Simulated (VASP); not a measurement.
# CS2 in VASP: a series of runs

CS2 is run at these levels: PBE+D3(BJ); tasks: single point.

Program: VASP 6.6.1. These are calculated values, not measurements. Logs are shortened: lines on timing, memory, paths and dates and some standing lists are left out, and cuts for length are marked.

## Step 1: The cell of the first run

The cell holds a disordered packing, 30 atoms: a = 10.000 Å, b = 10.000 Å, c = 10.000 Å, α = 90.00°, β = 90.00°, γ = 90.00°.

## Step 2: Single point, PBE+D3(BJ)

INCAR reads:

```
ALGO = Normal
EDIFF = 1E-6
ENCUT = 520
GGA = PE
GGA_COMPAT = F
ISIF = 2
ISMEAR = -1
IVDW = 12
LASPH = T
LCHARG = F
LREAL = F
LWAVE = F
NBANDS = 101
NELM = 120
PREC = Accurate
SIGMA = 0.05
```

KPOINTS reads:

```
k-points
0
Gamma
  1 1 1
```

POSCAR reads:

```
CS2
1.0
   10.0000000000      0.0000000000      0.0000000000
    0.0000000000     10.0000000000      0.0000000000
    0.0000000000      0.0000000000     10.0000000000
S C
20 10
Direct
    0.3065300000      0.5812400000      0.9564400000
    0.1645800000      0.6582200000      0.6890100000
    0.7731600000      0.9759100000      0.6580000000
    1.0491700000      1.0332500000      0.5461100000
    0.8521500000      0.5346100000      0.9996300000
    0.9009500000      0.3286500000      0.7691800000
    0.5220500000     -0.2066800000     -0.1070300000
    0.6652400000     -0.0410900000      0.1055400000
    0.6897700000      0.2427300000      0.4864200000
    0.8483800000      0.2880500000      0.2152200000
    0.0141900000      0.9406600000      0.2073600000
   -0.0354400000      0.9826700000     -0.0976400000
    0.5014400000      0.7055800000      0.4890200000
    0.4907300000      0.5898900000      0.2017800000
    0.4493500000      0.2680400000      0.9182100000
    0.2774900000      0.2953300000      0.6524700000
    0.3633400000     -0.0148500000      0.4876500000
    0.4066900000      0.2466900000      0.3180900000
    0.1371800000      0.5297300000      0.2921600000
   -0.1461800000      0.6548600000      0.3340600000
    0.2343400000      0.6195000000      0.8275700000
    0.9010100000      1.0025700000      0.5794900000
    0.8642900000      0.4294200000      0.8781000000
    0.6004400000     -0.1346700000     -0.0040700000
    0.7685900000      0.2729800000      0.3573500000
   -0.0172000000      0.9574800000      0.0541600000
    0.4832000000      0.6485500000      0.3463700000
    0.3606000000      0.2878500000      0.7872300000
    0.4021200000      0.1128100000      0.4040300000
   -0.0051500000      0.5928200000      0.3095800000
```

Potentials or basis: VASP PAW PBE potentials, release 64 (S, C).

Launch:

```sh
> cat potpaw_PBE.64/S/POTCAR potpaw_PBE.64/C/POTCAR > POTCAR
> mpirun -np 1 vasp_gam > vasp.out
```

OUTCAR:

```text
EDIFF = 1E-6
   ENCUT = 520
   GGA = PE
   ISIF = 2
   ISMEAR = -1
   IVDW = 12
   LASPH = T
   LREAL = F
   NELM = 120
   PREC = Accurate
 IVDW          = 12

 ion  position               nearest neighbor table
   1  0.307  0.581  0.956-  21 1.53
   2  0.165  0.658  0.689-  21 1.60
   3  0.773  0.976  0.658-  22 1.52
   4  0.049  0.033  0.546-  22 1.55
   5  0.852  0.535  1.000-  23 1.61
   6  0.901  0.329  0.769-  23 1.53
[... 12 lines left out ...]
  19  0.137  0.530  0.292-  30 1.57
  20  0.854  0.655  0.334-  30 1.56
  21  0.234  0.620  0.828-   1 1.53   2 1.60
  22  0.901  0.003  0.579-   3 1.52   4 1.55
  23  0.864  0.429  0.878-   6 1.53   5 1.61
  24  0.600  0.865  0.996-   7 1.48   8 1.58
  25  0.769  0.273  0.357-   9 1.54  10 1.64
  26  0.983  0.957  0.054-  12 1.55  11 1.57
  27  0.483  0.649  0.346-  13 1.55  14 1.56
  28  0.361  0.288  0.787-  16 1.59  15 1.59
  29  0.402  0.113  0.404-  17 1.57  18 1.59
  30  0.995  0.593  0.310-  20 1.56  19 1.57

  LATTYP: Found a simple cubic cell.
 ALAT       =    10.0000000000

  Lattice vectors:

 A1 = (  10.0000000000,   0.0000000000,   0.0000000000)
 A2 = (   0.0000000000,  10.0000000000,   0.0000000000)
 A3 = (   0.0000000000,   0.0000000000,  10.0000000000)

Analysis of symmetry for initial positions (statically):
=====================================================================
 Subroutine PRICEL returns:
 Original cell was already a primitive cell.

 Routine SETGRP: Setting up the symmetry group for a
 simple cubic supercell.

 Subroutine GETGRP returns: Found  1 space group operations
 (whereof  1 operations were pure point group operations)
 out of a pool of 48 trial point group operations.

The static configuration has the point symmetry C_1 .

Analysis of symmetry for dynamics (positions and initial velocities):
=====================================================================
 Subroutine PRICEL returns:
 Original cell was already a primitive cell.

 Routine SETGRP: Setting up the symmetry group for a
 simple cubic supercell.

 Subroutine GETGRP returns: Found  1 space group operations
 (whereof  1 operations were pure point group operations)
 out of a pool of 48 trial point group operations.

The dynamic configuration has the point symmetry C_1 .

 Subroutine INISYM returns: Found  1 space group operations
 (whereof  1 operations are pure point group operations),
 and found     1 'primitive' translations

----------------------------------------------------------------------------------------

                                     Primitive cell

  volume of cell :    1000.0000

  direct lattice vectors                    reciprocal lattice vectors
    10.000000000  0.000000000  0.000000000     0.100000000  0.000000000  0.000000000
     0.000000000 10.000000000  0.000000000     0.000000000  0.100000000  0.000000000
     0.000000000  0.000000000 10.000000000     0.000000000  0.000000000  0.100000000

  length of vectors
    10.000000000 10.000000000 10.000000000     0.100000000  0.100000000  0.100000000

  position of ions in fractional coordinates (direct lattice)
     0.306530000  0.581240000  0.956440000
     0.164580000  0.658220000  0.689010000
     0.773160000  0.975910000  0.658000000
     0.049170000  0.033250000  0.546110000
     0.852150000  0.534610000  0.999630000
     0.900950000  0.328650000  0.769180000
[... 22 lines left out ...]
     0.402120000  0.112810000  0.404030000
     0.994850000  0.592820000  0.309580000

  ion indices of the primitive-cell ions
   primitive index   ion index
                 1           1
                 2           2
                 3           3
                 4           4
                 5           5
                 6           6
[... 22 lines left out ...]
                29          29
                30          30

----------------------------------------------------------------------------------------

 KPOINTS: k-points

Automatic generation of k-mesh.
 Grid dimensions read from file:
 generate k-points for:    1    1    1

 Generating k-lattice:

  Cartesian coordinates                     Fractional coordinates (reciprocal lattice)
     0.100000000  0.000000000  0.000000000     1.000000000  0.000000000  0.000000000
     0.000000000  0.100000000  0.000000000     0.000000000  1.000000000  0.000000000
     0.000000000  0.000000000  0.100000000     0.000000000  0.000000000  1.000000000

  Length of vectors
     0.100000000  0.100000000  0.100000000

  Shift w.r.t. Gamma in fractional coordinates (k-lattice)
     0.000000000  0.000000000  0.000000000

 Subroutine IBZKPT returns following result:
 ===========================================

 Found      1 irreducible k-points:

 Following reciprocal coordinates:
            Coordinates               Weight
  0.000000  0.000000  0.000000      1.000000
   k-points           NKPTS =      1   k-points in BZ     NKDIM =      1   number of bands    NBANDS=    101
   number of dos      NEDOS =    301   number of ions     NIONS =     30
   total plane-waves  NPLWV = 512000
   dimension x,y,z NGX =    80 NGY =   80 NGZ =   80
   dimension x,y,z NGXF=   160 NGYF=  160 NGZF=  160
   ions per type =              20  10
   NGX,Y,Z   is equivalent  to a cutoff of  13.30, 13.30, 13.30 a.u.
   NGXF,Y,Z  is equivalent  to a cutoff of  26.60, 26.60, 26.60 a.u.
 SYSTEM =  unknown system
   PREC   = accura    normal or accurate (medium, high low for compatibility)
   ISTART =      0    job   : 0-new  1-cont  2-samecut
   ICHARG =      2    charge: 1-file 2-atom 10-const
   ISPIN  =      1    spin polarized calculation?
   LNONCOLLINEAR =      F non collinear calculations
   LSORBIT =      F    spin-orbit coupling
   LASPH  =      T    aspherical Exc in radial PAW
   ENCUT  =  520.0 eV  38.22 Ry    6.18 a.u.  18.59 18.59 18.59*2*pi/ulx,y,z
   NELM   =    120;   NELMIN=  2; NELMDL= -5     # of ELM steps
   EDIFF  = 0.1E-05   stopping-criterion for ELM
   LREAL  =      F    real-space projection
   EDIFFG = 0.1E-04   stopping-criterion for IOM
   NSW    =      0    number of steps for IOM
   IBRION =     -1    ionic relax: 0-MD 1-quasi-New 2-CG
   NFREE  =      0    steps in history (QN), initial steepest desc. (CG)
   ISIF   =      2    stress and relaxation
   ISYM   =      2    0-nonsym 1-usesym 2-fastsym
   POTIM  = 0.5000    time-step for ionic-motion
   TEBEG  =    0.0;   TEEND  =   0.0 temperature during run
   PSTRESS=    0.0 pullay stress
   NELECT =     160.0000    total number of electrons
   NUPDOWN=      -1.0000    fix difference up-down
   EMIN   =  10.00;   EMAX   =-10.00  energy-range for DOS
   EFERMI =   0.00;   METHOD = LEGACY
   ISMEAR =    -1;   SIGMA  =   0.05  broadening in eV -4-tet -1-fermi 0-gaus
   EFERMI_NEDOS =   21; number of points for ismear=-14 and -15
   IALGO  =     38    algorithm
   IMIX   =      4    mixing-type and parameters
     AMIX     =   0.40;   BMIX     =  1.00
     AMIX_MAG =   1.60;   BMIX_MAG =  1.00
  volume/ion in A,a.u.               =      33.33       224.94
  Fermi-wavevector in a.u.,A,eV,Ry     =   0.888754  1.679501 10.747016  0.789883
  Thomas-Fermi vector in A             =   2.010225
   LORBIT       =      0    0 simple, 1 ext, 2 COOP (PROOUT), +10 PAW based schemes
   GGA     = PE    functional components
   LHFCALC =     F    Hartree Fock is set to
   AEXX    =    0.0000 exact exchange contribution
   IVDW    =    12    specifies the selected vdW correction
   LEPSILON=     F    determine dielectric tensor
   LRPA    =     F    only Hartree local field effects (RPA)
 non-spin polarized calculation
  energy-cutoff  :      520.00
  volume of cell :     1000.00
 maximum number of plane-waves:     13481
 NGX is ok and might be reduce to    80

 number of electron     159.9999999 magnetization

 Free energy of the ion-electron system (eV)
  ---------------------------------------------------
  ext. energy  EPLUGINS =         0.00000000
  ---------------------------------------------------
  free energy    TOTEN  =      -164.55727541 eV

  energy without entropy =     -164.55727541  energy(sigma->0) =     -164.55727541

 E-fermi :  -0.1490     XC(G=0):  -6.4061

 val. band max:       -1.3989880478   @ k =   0.0000   0.0000   0.0000
 cond. band min:       1.2165183721   @ k =   0.0000   0.0000   0.0000
 fundamental gap:      2.6155064198
 Fermi energy:        -0.1489692058

 k-point     1 :       0.0000    0.0000    0.0000
  band No.  band energies     occupation
      1     -17.0587      2.00000
      2     -16.9314      2.00000
      3     -16.8560      2.00000
      4     -16.6688      2.00000
      5     -16.6387      2.00000
      6     -16.5870      2.00000
[... 84 lines left out ...]
     91       1.8657      0.00000
     92       1.9079      0.00000
 [bands above 92 left out]

------------------------ aborting loop because EDIFF is reached ----------------------------------------

 Edisp (eV)   -3.61679

 E8    (eV) :    -1.2179

  FORCE on cell =-STRESS in cart. coord.  units (eV):
  Direction    XX          YY          ZZ          XY          YZ          ZX
  --------------------------------------------------------------------------------------
  -------------------------------------------------------------------------------------
  Total       2.72456    -0.73176    -5.15400     2.13548     2.85581     1.03734
  in kB       4.36522    -1.17240    -8.25761     3.42141     4.57551     1.66200
  external pressure =       -1.69 kB  Pullay stress =        0.00 kB

 VOLUME and BASIS-vectors are now :
 -----------------------------------------------------------------------------
  energy-cutoff  :      520.00
  volume of cell :     1000.00
      direct lattice vectors                 reciprocal lattice vectors
    10.000000000  0.000000000  0.000000000     0.100000000  0.000000000  0.000000000
     0.000000000 10.000000000  0.000000000     0.000000000  0.100000000  0.000000000
     0.000000000  0.000000000 10.000000000     0.000000000  0.000000000  0.100000000

 POSITION                                       TOTAL-FORCE (eV/Angst)
 -----------------------------------------------------------------------------------
      3.06530      5.81240      9.56440         0.082620     -0.373139      0.946842
      1.64580      6.58220      6.89010         0.592545     -0.256017      1.428293
      7.73160      9.75910      6.58000        -1.994497     -0.601395      0.236201
      0.49170      0.33250      5.46110         0.284386      0.163475     -0.854099
      8.52150      5.34610      9.99630        -0.184466     -1.224701     -1.790317
      9.00950      3.28650      7.69180        -0.017120     -0.860079     -1.011292
[... 22 lines left out ...]
      4.02120      1.12810      4.04030        -1.153683      0.574724     -0.507887
      9.94850      5.92820      3.09580         0.230096     -0.121393      0.298788
 -----------------------------------------------------------------------------------
    total drift:                               -0.000166      0.000282     -0.000214

  FREE ENERGIE OF THE ION-ELECTRON SYSTEM (eV)
  ---------------------------------------------------
  free  energy   TOTEN  =      -168.1740695283 eV

  energy  without entropy=     -168.1740695282  energy(sigma->0) =     -168.17406953
```

Run time: 3.6 min. Hardware: 1 thread of Intel Xeon 8481C, shared host; peak memory 0.89 GiB.

What came out:

- Free energy: -168.1741 eV
- Pressure: -0.2 GPa
- Largest force: 5.223 eV/Å
- Dispersion energy per atom: -0.121 eV

Forces on the atoms (eV/Å):
```
S    0.083 -0.373  0.947
S    0.593 -0.256  1.428
S   -1.994 -0.601  0.236
S    0.284  0.163 -0.854
S   -0.184 -1.225 -1.790
S   -0.017 -0.860 -1.011
S   -1.806 -2.197 -3.156
S   -0.261 -0.703 -0.405
S    0.029  0.458  0.395
S   -1.508 -0.245  2.717
S   -0.108  0.045 -0.754
S   -0.040 -0.101 -0.021
S   -0.167 -0.064  0.380
S   -0.123  0.013  0.398
S   -0.811  0.157 -1.296
S    0.685  0.181  1.427
S    0.762  0.763 -0.461
S    0.130 -1.239  0.646
S   -0.482  0.230 -0.069
S    0.243 -0.064 -0.036
C   -1.366  0.642 -2.639
C    1.330  0.184  0.529
C    0.214  2.243  2.589
C    2.097  3.207  3.549
C    1.651 -0.098 -3.018
C    0.730  0.087  0.924
C    0.705 -0.308 -0.447
C    0.256 -0.495  0.004
C   -1.154  0.575 -0.508
C    0.230 -0.121  0.299
```

Caveat: the k points lie up to 0.63 Å⁻¹ apart; the atoms stand as in a frame of molecular dynamics.

[end of part 1 of 2]
